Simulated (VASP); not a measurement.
# Ga3SbAs2 (P3m1) in VASP: relaxation of cell and atoms with r2SCAN

Aim: the relaxation of cell and atoms of Ga3SbAs2 with r2SCAN.

Everything below comes from runs of VASP 6.6.1. Logs are shortened: lines on timing, memory, paths and dates and some standing lists are left out, and cuts for length are marked.

### 1 The cell of the first run

It takes space group P3m1 (No. 156, trigonal). The conventional cell has a = 4.181 Å, b = 4.181 Å, c = 10.231 Å, α = 90.00°, β = 90.00°, γ = 120.00°. Within 3.3 Å of As (site symmetry 3m) lie 4 Ga at 2.48 to 2.54 Å. Within 3.3 Å of As (site symmetry 3m) lie 4 Ga at 2.49 to 2.54 Å. Within 3.4 Å of Sb (site symmetry 3m) lie 4 Ga at 2.61 to 2.69 Å. Ga (site symmetry 3m) has 4 As at 2.49 to 2.54 Å within 3.3 Å. Ga (site symmetry 3m) has 3 As at 2.54 Å and 1 Sb at 2.69 Å within 3.4 Å. Within 3.3 Å of Ga (site symmetry 3m) lie 1 As at 2.48 Å and 3 Sb at 2.61 Å.

### 2 Relaxation of cell and atoms, r2SCAN

Input file POSCAR:

```
Ga3SbAs2
1.0
    4.1810184531      0.0000000000      0.0000000000
   -2.0905092266      3.6208681941      0.0000000000
    0.0000000000      0.0000000000     10.2313254177
As Sb Ga
2 1 3
Direct
    0.0000000000      0.0000000000      0.0064089337
    0.3333333333      0.6666666667      0.3267683864
    0.6666666667      0.3333333333      0.6660901234
    0.3333333333      0.6666666667      0.0830152547
    0.6666666667      0.3333333333      0.4036395043
    0.0000000000      0.0000000000      0.7640777975
```

Input file INCAR.step1:

```
PREC = Accurate ; ENCUT = 600
ISMEAR = -1 ; SIGMA = 0.02
LREAL = False ; LASPH = True
NELM = 80 ; GGA = PE
ALGO = Normal ; EDIFF = 1E-4
LWAVE = True ; LCHARG = False
```

Input file INCAR.step2:

```
PREC = Accurate ; ENCUT = 600
EDIFF = 1E-6 ; ISMEAR = -1
SIGMA = 0.02 ; LREAL = False
LASPH = True ; NELM = 80
ALGO = Normal ; ISIF = 3
LWAVE = False ; LCHARG = False
METAGGA = R2SCAN ; LMIXTAU = True
IBRION = 2 ; NSW = 80
EDIFFG = -0.005 ; ISTART = 1
```

Input file KPOINTS:

```
Automatic mesh
0
Gamma
  6 6 2
```

Potentials or basis: VASP PAW PBE potentials, release 64 (As, Sb, Ga_d).

The run is started by

```console
cat potpaw_PBE.64/As/POTCAR potpaw_PBE.64/Sb/POTCAR potpaw_PBE.64/Ga_d/POTCAR > POTCAR
cp INCAR.step1 INCAR
mpirun -np 1 vasp_std > vasp.out
cp INCAR.step2 INCAR
mpirun -np 1 vasp_std > vasp.out
```

OUTCAR:

```text
PREC = Accurate
   ENCUT = 600
   EDIFF = 1E-6
   ISMEAR = -1
   LREAL = False
   LASPH = True
   NELM = 80
   ISIF = 3
   METAGGA = R2SCAN
   IBRION = 2
   NSW = 80
   EDIFFG = -0.005
   ISTART = 1

 ion  position               nearest neighbor table
   1  0.000  0.000  0.006-   6 2.48   4 2.54   4 2.54   4 2.54
   2  0.333  0.667  0.327-   4 2.49   5 2.54   5 2.54   5 2.54
   3  0.667  0.333  0.666-   6 2.61   6 2.61   6 2.61   5 2.69
   4  0.333  0.667  0.083-   2 2.49   1 2.54   1 2.54   1 2.54
   5  0.667  0.333  0.404-   2 2.54   2 2.54   2 2.54   3 2.69
   6  0.000  0.000  0.764-   1 2.48   3 2.61   3 2.61   3 2.61

  LATTYP: Found a hexagonal cell.
 ALAT       =     4.1810184531
 C/A-ratio  =     2.4470892756

  Lattice vectors:

 A1 = (   4.1810184531,   0.0000000000,   0.0000000000)
 A2 = (  -2.0905092266,   3.6208681941,   0.0000000000)
 A3 = (   0.0000000000,   0.0000000000,  10.2313254177)

Analysis of symmetry for initial positions (statically):
=====================================================================
 Subroutine PRICEL returns:
 Original cell was already a primitive cell.

 Routine SETGRP: Setting up the symmetry group for a
 hexagonal supercell.

 Subroutine GETGRP returns: Found  6 space group operations
 (whereof  6 operations were pure point group operations)
 out of a pool of 24 trial point group operations.

The static configuration has the point symmetry C_3v.

Analysis of symmetry for dynamics (positions and initial velocities):
=====================================================================
 Subroutine PRICEL returns:
 Original cell was already a primitive cell.

 Routine SETGRP: Setting up the symmetry group for a
 hexagonal supercell.

 Subroutine GETGRP returns: Found  6 space group operations
 (whereof  6 operations were pure point group operations)
 out of a pool of 24 trial point group operations.

The dynamic configuration has the point symmetry C_3v.

 Subroutine INISYM returns: Found  6 space group operations
 (whereof  6 operations are pure point group operations),
 and found     1 'primitive' translations

----------------------------------------------------------------------------------------

                                     Primitive cell

  volume of cell :     154.8912

  direct lattice vectors                    reciprocal lattice vectors
     4.181018453  0.000000000  0.000000000     0.239176175  0.138088429  0.000000000
    -2.090509227  3.620868194  0.000000000     0.000000000  0.276176858  0.000000000
     0.000000000  0.000000000 10.231325418     0.000000000  0.000000000  0.097739047

  length of vectors
     4.181018453  4.181018453 10.231325418     0.276176858  0.276176858  0.097739047

  position of ions in fractional coordinates (direct lattice)
     0.000000000  0.000000000  0.006408934
     0.333333333  0.666666667  0.326768386
     0.666666667  0.333333333  0.666090123
     0.333333333  0.666666667  0.083015255
     0.666666667  0.333333333  0.403639504
     0.000000000  0.000000000  0.764077798

  ion indices of the primitive-cell ions
   primitive index   ion index
                 1           1
                 2           2
                 3           3
                 4           4
                 5           5
                 6           6

----------------------------------------------------------------------------------------

 KPOINTS: Automatic mesh

Automatic generation of k-mesh.
 Grid dimensions read from file:
 generate k-points for:    6    6    2

 Generating k-lattice:

  Cartesian coordinates                     Fractional coordinates (reciprocal lattice)
     0.039862696  0.023014738  0.000000000     0.166666667  0.000000000  0.000000000
     0.000000000  0.046029476  0.000000000     0.000000000  0.166666667  0.000000000
     0.000000000  0.000000000  0.048869524     0.000000000  0.000000000  0.500000000

  Length of vectors
     0.046029476  0.046029476  0.048869524

  Shift w.r.t. Gamma in fractional coordinates (k-lattice)
     0.000000000  0.000000000  0.000000000

 Subroutine IBZKPT returns following result:
 ===========================================

 Found     14 irreducible k-points:

 Following reciprocal coordinates:
            Coordinates               Weight
  0.000000  0.000000  0.000000      1.000000
  0.166667  0.000000  0.000000      6.000000
  0.333333  0.000000  0.000000      6.000000
  0.500000  0.000000  0.000000      3.000000
  0.166667  0.166667  0.000000      6.000000
  0.333333  0.166667  0.000000     12.000000
  0.333333  0.333333  0.000000      2.000000
  0.000000  0.000000  0.500000      1.000000
  0.166667  0.000000  0.500000      6.000000
  0.333333  0.000000  0.500000      6.000000
  0.500000  0.000000  0.500000      3.000000
  0.166667  0.166667  0.500000      6.000000
  0.333333  0.166667  0.500000     12.000000
  0.333333  0.333333  0.500000      2.000000
   k-points           NKPTS =     14   k-points in BZ     NKDIM =     14   number of bands    NBANDS=     32
   number of dos      NEDOS =    301   number of ions     NIONS =      6
   total plane-waves  NPLWV = 108864
   dimension x,y,z NGX =    36 NGY =   36 NGZ =   84
   dimension x,y,z NGXF=    72 NGYF=   72 NGZF=  168
   ions per type =               2   1   3
   NGX,Y,Z   is equivalent  to a cutoff of  14.31, 14.31, 13.65 a.u.
   NGXF,Y,Z  is equivalent  to a cutoff of  28.63, 28.63, 27.30 a.u.
 SYSTEM =  unknown system
   PREC   = accura    normal or accurate (medium, high low for compatibility)
   ISTART =      1    job   : 0-new  1-cont  2-samecut
   ICHARG =      0    charge: 1-file 2-atom 10-const
   ISPIN  =      1    spin polarized calculation?
   LNONCOLLINEAR =      F non collinear calculations
   LSORBIT =      F    spin-orbit coupling
   LASPH  =      T    aspherical Exc in radial PAW
   ENCUT  =  600.0 eV  44.10 Ry    6.64 a.u.   8.35  8.35 20.43*2*pi/ulx,y,z
   NELM   =     80;   NELMIN=  2; NELMDL=  0     # of ELM steps
   EDIFF  = 0.1E-05   stopping-criterion for ELM
   LREAL  =      F    real-space projection
   EDIFFG = -.5E-02   stopping-criterion for IOM
   NSW    =     80    number of steps for IOM
   IBRION =      2    ionic relax: 0-MD 1-quasi-New 2-CG
   NFREE  =      1    steps in history (QN), initial steepest desc. (CG)
   ISIF   =      3    stress and relaxation
   ISYM   =      2    0-nonsym 1-usesym 2-fastsym
   POTIM  = 0.5000    time-step for ionic-motion
   TEBEG  =    0.0;   TEEND  =   0.0 temperature during run
   PSTRESS=    0.0 pullay stress
   NELECT =      54.0000    total number of electrons
   NUPDOWN=      -1.0000    fix difference up-down
   EMIN   =  10.00;   EMAX   =-10.00  energy-range for DOS
   EFERMI =   0.00;   METHOD = LEGACY
   ISMEAR =    -1;   SIGMA  =   0.02  broadening in eV -4-tet -1-fermi 0-gaus
   EFERMI_NEDOS =   21; number of points for ismear=-14 and -15
   IALGO  =     38    algorithm
   IMIX   =      4    mixing-type and parameters
     AMIX     =   0.40;   BMIX     =  1.00
     AMIX_MAG =   1.60;   BMIX_MAG =  1.00
  volume/ion in A,a.u.               =      25.82       174.21
  Fermi-wavevector in a.u.,A,eV,Ry     =   1.152207  2.177356 18.062836  1.327581
  Thomas-Fermi vector in A             =   2.288860
   LORBIT       =      0    0 simple, 1 ext, 2 COOP (PROOUT), +10 PAW based schemes
   METAGGA = R2SCAN    functional components
   LHFCALC =     F    Hartree Fock is set to
   AEXX    =    0.0000 exact exchange contribution
   IVDW    =     0    specifies the selected vdW correction
   LEPSILON=     F    determine dielectric tensor
   LRPA    =     F    only Hartree local field effects (RPA)
 conjugate gradient relaxation of ions
 non-spin polarized calculation
  energy-cutoff  :      600.00
  volume of cell :      154.89
 maximum number of plane-waves:      5219
 NGX is ok and might be reduce to    36
   NGX = 17   NGY = 17   NGZ = 41

--------------------------------------- Ionic step        1  -------------------------------------------

 number of electron      53.9999997 magnetization

 Free energy of the ion-electron system (eV)
  ---------------------------------------------------
  ext. energy  EPLUGINS =         0.00000000
  ---------------------------------------------------
  free energy    TOTEN  =       -91.42301833 eV

  energy without entropy =      -91.42223650  energy(sigma->0) =      -91.42262741

 E-fermi :   3.9317     XC(G=0):  -9.8284

 val. band max:        3.9316235733   @ k =   0.0000   0.0000   0.0000
 cond. band min:       4.2496360593   @ k =   0.0000   0.0000   0.5000
 fundamental gap:      0.3180124860
 Fermi energy:         3.9317248979

 k-point     1 :       0.0000    0.0000    0.0000
  band No.  band energies     occupation
      1     -11.7996      2.00000
      2     -11.7628      2.00000
      3     -11.7529      2.00000
      4     -11.7529      2.00000
      5     -11.7259      2.00000
      6     -11.7259      2.00000
[... 592 lines left out ...]
  FREE ENERGIE OF THE ION-ELECTRON SYSTEM (eV)
  ---------------------------------------------------
  free  energy   TOTEN  =       -91.4684428642 eV

  energy  without entropy=      -91.4675635479  energy(sigma->0) =      -91.46800321

[... ionic steps 4 to 11 ...]

--------------------------------------- Ionic step       12  -------------------------------------------

 number of electron      53.9999987 magnetization

------------------------ aborting loop because EDIFF is reached ----------------------------------------

  FORCE on cell =-STRESS in cart. coord.  units (eV):
  Direction    XX          YY          ZZ          XY          YZ          ZX
  --------------------------------------------------------------------------------------
  -------------------------------------------------------------------------------------
  Total       -0.0094222     -0.0094222      0.0026558      0.0000000     -0.0000000      0.0000000
  in kB       -0.1013636     -0.1013636      0.0285703      0.0000000     -0.0000000      0.0000000
  external PRESSURE =      -0.0580523 kB  Pullay stress =       0.0000000 kB
[... 65 lines left out ...]
  energy  without entropy=      -91.4677998725  energy(sigma->0) =      -91.46821428

--------------------------------------- Ionic step       14  -------------------------------------------

 number of electron      53.9999987 magnetization

 Free energy of the ion-electron system (eV)
  ---------------------------------------------------
  ext. energy  EPLUGINS =         0.00000000
  ---------------------------------------------------
  free energy    TOTEN  =       -91.46863030 eV

  energy without entropy =      -91.46780081  energy(sigma->0) =      -91.46821555

 E-fermi :   4.3286     XC(G=0): -10.0127

 val. band max:        4.3278259997   @ k =   0.0000   0.0000   0.0000
 cond. band min:       4.7176083444   @ k =   0.0000   0.0000   0.5000
 fundamental gap:      0.3897823446
 Fermi energy:         4.3286412198

 k-point     1 :       0.0000    0.0000    0.0000
  band No.  band energies     occupation
      1     -11.4998      2.00000
      2     -11.4577      2.00000
      3     -11.4428      2.00000
      4     -11.4428      2.00000
      5     -11.4173      2.00000
      6     -11.4173      2.00000
[... 512 lines left out ...]
  FREE ENERGIE OF THE ION-ELECTRON SYSTEM (eV)
  ---------------------------------------------------
  free  energy   TOTEN  =       -91.4686302994 eV

  energy  without entropy=      -91.4678008066  energy(sigma->0) =      -91.46821555

 reached required accuracy - stopping structural energy minimisation
```

It took 20 min on 1 thread of Intel Xeon 6975P-C (Granite Rapids), shared host; peak memory 0.42 GiB.

What came out:

```
Free energy                            : -91.4686 eV
Relaxed volume                         : 24.82 Å³/atom
Relaxed cell                           : a = 4.126 Å, b = 4.126 Å, c = 10.102 Å, α = 90.00°, β = 90.00°, γ = 120.00°
Space group after relaxing (to 0.05 Å) : P3m1 (No. 156)
Energy gained by relaxing              : 7.6 meV/atom
Ionic steps                            : 14
Pressure after relaxing                : 0.0 GPa
Largest force after relaxing           : 0.005 eV/Å
Band gap on the k mesh                 : zero (filled and empty bands touch)
```

Forces on the atoms (eV/Å):
```
As   0.000  0.000  0.002
As   0.000  0.000 -0.003
Sb   0.000  0.000  0.002
Ga   0.000  0.000  0.003
Ga   0.000  0.000 -0.005
Ga   0.000  0.000  0.000
```

Step by step:
| step | energy change (eV) | largest force (eV/Å) | pressure (GPa) | volume (Å³) |
| --- | --- | --- | --- | --- |
| 1 | 0.0000 | 0.0573 | -2.31 | 154.89 |
| 2 | -0.0392 | 0.0643 | 0.95 | 146.71 |
| 3 | -0.0454 | 0.0379 | 0.03 | 148.84 |
| 4 | -0.0454 | 0.0358 | -0.01 | 148.96 |
| 5 | -0.0456 | 0.0174 | 0.00 | 148.93 |
| 6 | -0.0456 | 0.0107 | 0.01 | 148.92 |
| 7 | -0.0456 | 0.0139 | 0.01 | 148.91 |
| 8 | -0.0456 | 0.0080 | -0.04 | 148.95 |
| 9 | -0.0456 | 0.0053 | -0.04 | 148.95 |
| 10 | -0.0456 | 0.0058 | 0.04 | 148.93 |
| 11 | -0.0456 | 0.0078 | -0.01 | 148.93 |
| 12 | -0.0456 | 0.0055 | -0.01 | 148.93 |
| 13 | -0.0456 | 0.0055 | -0.01 | 148.93 |
| 14 | -0.0456 | 0.0048 | -0.01 | 148.93 |

Final structure:
```
As Sb Ga
1.0
     4.12588    0.00000    0.00000
    -2.06294    3.57312    0.00000
     0.00000    0.00000   10.10200
As Sb Ga
2 1 3
Direct
  0.00000 0.00000 0.00652
  0.33333 0.66667 0.32668
  0.66667 0.33333 0.66596
  0.33333 0.66667 0.08307
  0.66667 0.33333 0.40341
  0.00000 0.00000 0.76436
```

Caveat: the PAW data sets were made with another functional, which shifts forces and pressure a little; spin-orbit coupling is left out, which moves the levels of the heavy elements.
